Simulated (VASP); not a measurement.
**CdSe: single point with HSE06**

Crystal: CdSe.

```xyz
2
Lattice="0.1344 3.0960 3.0960 3.0960 0.1344 3.0960 3.0960 3.0960 0.1344" Properties=species:S:1:pos:R:3 pbc="T T T"
Cd    0.0302    0.0302    0.0302
Se    1.5514    1.5514    1.5514
```

This cell differs from its parent crystal: epitaxial 111 strain -3.5%.

| Item | Value |
| --- | --- |
| Program | VASP 6.6.1 |
| Task | single point |
| Functional | HSE06 |
| Potentials or basis | VASP PAW PBE potentials, release 64 (Cd, Se) |
| Cutoff | 520 eV |
| k mesh | 6 × 6 × 6 |
| Occupations | gaussian, width 0.01 eV |
| Spin | no spin polarisation |
| Dipole correction | no |
| Grid for exact exchange (PRECFOCK) | Normal |
| Further INCAR settings | ALGO = Normal; EDIFF = 1e-06; NBANDS = 16 |
| Share of exact exchange | 0.25 |
| Screening parameter | 0.2079 1/Å |

- Pressure: 2.5 GPa
- Largest force: 0.020 eV/Å
- Band gap on the k mesh: 1.40 eV

Forces on the atoms (eV/Å):
```
Cd  -0.012 -0.012 -0.012
Se   0.012  0.012  0.012
```

Stress tensor (GPa, compression positive):
```
 2.46 -1.04 -1.04
-1.04  2.46 -1.04
-1.04 -1.04  2.46
```

Levels at points of the mesh, in eV from the valence-band top:
```csv
k point,band 6,band 7,band 8,band 9,band 10,band 11,band 12,band 13
"(0.00, 0.00, 0.00)",-8.91,-0.37,0.00,0.00,1.40,6.46,7.16,7.16
"(0.50, 0.00, 0.00)",-8.53,-4.80,-1.15,-0.82,3.12,7.22,7.27,8.42
"(0.50, 0.50, 0.00)",-8.48,-4.51,-2.31,-1.93,3.66,4.77,10.09,11.47
"(0.50, 0.50, 0.50)",-8.65,-5.05,-0.74,-0.74,3.73,7.75,7.75,8.21
```

Run time: 42 min on 2 MPI ranks on Intel(R) Xeon(R) 6975P-C (Granite Rapids), on a shared host, peak memory 0.34 GiB a rank.

Caveat: the cell differs from its parent crystal (epitaxial 111 strain -3.5%); the structure was generated, so it needn't be the stable form of CdSe; the PAW data sets were made with another functional, which shifts forces and pressure a little.
